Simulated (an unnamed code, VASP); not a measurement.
**TiCo in VASP and in the unnamed code**

Contents of INCAR:

```
PREC = Accurate ; ENCUT = 600
EDIFF = 1E-7 ; ISMEAR = -1
SIGMA = 0.05 ; LREAL = F
LASPH = T ; NELM = 150
ALGO = Normal ; ISIF = 3
LWAVE = F ; LCHARG = F
ISPIN = 2 ; MAGMOM = 2 1
LORBIT = 11 ; LMAXMIX = 4
GGA = PS ; IBRION = 2
NSW = 60 ; EDIFFG = -0.01
```

File KPOINTS:

```
regular mesh
0
Gamma
  9 9 9
```

File POSCAR:

```
TiCo
1.0
    2.9861109900      0.0000000000      0.0000000000
    0.0000000000      2.9861109900      0.0000000000
    0.0000000000      0.0000000000      2.9861109900
Co Ti
1 1
Direct
    0.5000000000      0.5000000000      0.5000000000
    0.0000000000      0.0000000000      0.0000000000
```

The input input.yaml:

```yaml
crystal:
  lattice:
    - [2.98611099, 0.0, 0.0]
    - [0.0, 2.98611099, 0.0]
    - [0.0, 0.0, 2.98611099]
  atoms:
    - { symbol: Co, position: [0.5, 0.5, 0.5], spin: 2.0 }
    - { symbol: Ti, position: [0.0, 0.0, 0.0], spin: 1.0 }
hamiltonian:
  xc: pbesol
  pseudopotentials: { kind: paw }
magnetization:
  spin_polarized: true
kpoints:
  mp_grid: { grid: [9, 9, 9] }
scf:
  occupations: { method: fermi_dirac, width: 0.05 }
output:
  forces: true
  stress: true
  eigenvalues: true
  write_density: true
  write_potential: true
  elf: true
  volumetric_format: npy
relax:
  f_tol: 0.01
  max_steps: 40
  cell: { stress_tol: 0.05 }
```

Alike in both runs: task relaxation of cell and atoms; functional PBEsol; k mesh 9 × 9 × 9; occupations fermi-dirac, width 0.05 eV; collinear spin.

|  | VASP | unnamed code |
| --- | --- | --- |
| version | VASP 6.6.1 | unnamed code |
| potentials or method | VASP PAW PBE potentials, release 64 (Co, Ti_sv) | unnamed-code PAW |
| plane-wave cutoff (eV) | 600 | 420 |
| valence electrons in the cell | 21 | 29 |

VASP gave:

| Quantity | Value |
| --- | --- |
| gap on the k mesh at the Fermi level, each at its own relaxed structure (eV) | none |
| net moment per atom (μB) | 0.28 |
| size of the moment on the site where the two differ most (μB) | 0.61 |
| relaxed volume (Å³/atom) | 12.64 |
| relaxed length of the cell vector where the two differ most in proportion (Å) | 2.935 |

Q: What did the unnamed code give for the same quantities?

A: gap on the k mesh at the Fermi level, each at its own relaxed structure (eV): none; net moment per atom (μB): 0.30; size of the moment on the site where the two differ most (μB): 0.66; relaxed volume (Å³/atom): 12.68; relaxed length of the cell vector where the two differ most in proportion (Å): 2.938.

VASP's potentials were made for PBE, not for PBEsol. Site moments also hang on the region over which each program counts them. A gap of «none» marks a metal or a gap that the smearing closes. VASP's potentials hold 21 valence electrons a cell and the unnamed code's 29, so a difference there can come from the potentials and not from the codes.

Noted on the unnamed code's run: the plane-wave basis is chosen anew once the cell has moved, so the energies of steps on either side of that aren't comparable.

Time and hardware:

- unnamed code: 6.7 s of wall time on 2 threads of an Intel Xeon 6975P-C (Granite Rapids), started by `dft run input.yaml --threads 2 --pin off --max-ram 5632MiB --backend cpu --events-out ev --progress --plain --runs-dir out`.

Each run was timed once on a host shared with other jobs, which can slow it. The unnamed code's time covers its whole relaxation, of 4 steps. The unnamed code was a development build. These times show the scale of the cost.
